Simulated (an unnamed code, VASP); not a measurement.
**One calculation of Al3GaN4, two programs**

File INCAR:

```
SYSTEM = Al3GaN4
  ALGO = Normal
  EDIFF = 1E-7
  ENCUT = 520
  GGA = PS
  ISIF = 2
  ISMEAR = 0
  LASPH = .True.
  LCHARG = .False.
  LREAL = .False.
  LWAVE = .False.
  NBANDS = 31
  NELM = 100
  PREC = Accurate
  SIGMA = 0.05
```

Contents of KPOINTS:

```
k-points
0
Gamma
  6 8 4
  0 0 0
```

The input POSCAR:

```
Al3GaN4
1.0
    5.0434079743      0.0000000000      0.0001149899
    0.0000000000      3.4039553640      0.0000000000
   -0.0032362578      0.0000000000      5.4179919454
Al Ga N
3 1 4
Direct
    0.5002300429      0.5000000000      0.1673295662
    0.0009207031      0.5000000000      0.8348055926
    0.0010880657      0.0000000000      0.3316926346
    0.4994217128      0.0000000000      0.6662009018
    0.1111724737      0.0000000000      0.6663292504
    0.1224543244      0.5000000000      0.1671578642
    0.6251234792      0.5000000000      0.8401923549
    0.6231881982      0.0000000000      0.3262928352
```

Input for the unnamed code:

```yaml
crystal:
  lattice:
    - [5.0434079743, 0.0, 0.0001149899]
    - [0.0, 3.403955364, 0.0]
    - [-0.0032362578, 0.0, 5.4179919454]
  atoms:
    - { symbol: Al, position: [0.5002300429, 0.5, 0.1673295662] }
    - { symbol: Al, position: [0.0009207031, 0.5, 0.8348055926] }
    - { symbol: Al, position: [0.0010880657, 0.0, 0.3316926346] }
    - { symbol: Ga, position: [0.4994217128, 0.0, 0.6662009018] }
    - { symbol: "N", position: [0.1111724737, 0.0, 0.6663292504] }
    - { symbol: "N", position: [0.1224543244, 0.5, 0.1671578642] }
    - { symbol: "N", position: [0.6251234792, 0.5, 0.8401923549] }
    - { symbol: "N", position: [0.6231881982, 0.0, 0.3262928352] }
basis:
  ecutwfc: 420
kpoints:
  mp_grid: { grid: [6, 8, 4] }
hamiltonian:
  xc: pbesol
scf:
  occupations: { method: gaussian, width: 0.05 }
output:
  forces: true
  stress: true
  eigenvalues: true
```

Change from the starting cell: strain +0.0875 x Voigt [0, 1, 0, 0, 0, 0], atoms carried along.

Alike in both runs: task single point; functional PBEsol; k mesh 6 × 8 × 4; occupations gaussian, width 0.05 eV; no spin polarisation.

```csv
,VASP,unnamed code
version,VASP 6.6.1,unnamed code
potentials or method,"VASP PAW PBE potentials, release 64 (Al, Ga_d, N)","scalar-relativistic, plane waves, PAW"
plane-wave cutoff (eV),520,420
valence electrons in the cell,42,42
```

|  | VASP | unnamed code | unnamed code less VASP |
| --- | --- | --- | --- |
| gap on the k mesh at the Fermi level (eV) | 2.68 | 2.67 | -0.011 |
| least direct gap on the mesh (eV) | 2.68 | 2.67 | -0.011 |
| pressure (GPa) | -13.2 | -13.2 | +0.09 |
| traceless stress, the component that is largest in VASP (GPa) | -15.14 | -15.03 | +0.116 |
| rms of the force components (eV/Å) | 0.338 | 0.335 | -0.0032 |

VASP's potentials were made for PBE, not for PBEsol. Atom by atom the forces differ by 0.006 eV/Å (rms over components). With one functional, cell and mesh, what is left measures potentials, basis and numerics.

Cost of the runs:

- unnamed code: 8.5 s of wall time on 2 threads of an AMD EPYC 7R43 (Zen 3), started by `dft run input.yaml --threads 2 --pin off --max-ram 5120MiB --backend cpu --events-out ev --progress --plain --runs-dir out`.

Each time is that of a single run on a host shared with other jobs, which can slow it. A run may also have computed things that aren't shown. The unnamed code was a development build.
